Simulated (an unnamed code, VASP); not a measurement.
## Two plane-wave programs on BaF2

```xyz
3
Lattice="0.0000 3.1031 3.1031 3.1031 0.0000 3.1031 3.1031 3.1031 0.0000" Properties=species:S:1:pos:R:3 pbc="T T T"
Ba    0.0000    0.0000    0.0000
F     1.5516    1.5516    1.5516
F     4.6547    4.6547    4.6547
```

Alike in both runs: functional PBE; dispersion D3(BJ); k mesh 6 × 6 × 6; occupations gaussian, width 0.02 eV; no spin polarisation.

The unnamed code relaxed the structure, and its values are those at the end. VASP's run is a single point on that final structure, the one shown.

|  | VASP | unnamed code |
| --- | --- | --- |
| version | VASP 6.6.1 | unnamed code |
| potentials or method | VASP PAW PBE potentials, release 64 (Ba_sv, F) | scalar-relativistic, plane waves, PAW |
| plane-wave cutoff (eV) | 600 | 420 |
| valence electrons in the cell | 24 | 24 |

|  | VASP | unnamed code | unnamed code less VASP |
| --- | --- | --- | --- |
| gap on the k mesh at the Fermi level (eV) | 6.76 | 6.84 | +0.073 |
| least direct gap on the mesh (eV) | 6.83 | 6.91 | +0.084 |
| pressure (GPa) | 1.0 | 0.0 | -1.00 |

Spin-orbit coupling is off throughout.

Run times:

|  | unnamed code | VASP |
| --- | --- | --- |
| wall time | 2.9 s | not given |
| run on | 2 threads | 1 core |
| processor | Intel Xeon 6975P-C (Granite Rapids) | AMD EPYC 7R13 (Zen 3) |
| launch command | `dft run input.yaml --threads 2 --pin off --max-ram 5120MiB --backend cpu --events-out ev --progress --plain --runs-dir out` | `mpirun -np 1 vasp_std > vasp.out` |

Each time is that of a single run on a host shared with other jobs, which can slow it. The unnamed code's time covers its whole relaxation, of 6 steps. The unnamed code was a development build. These times show the scale of the cost.
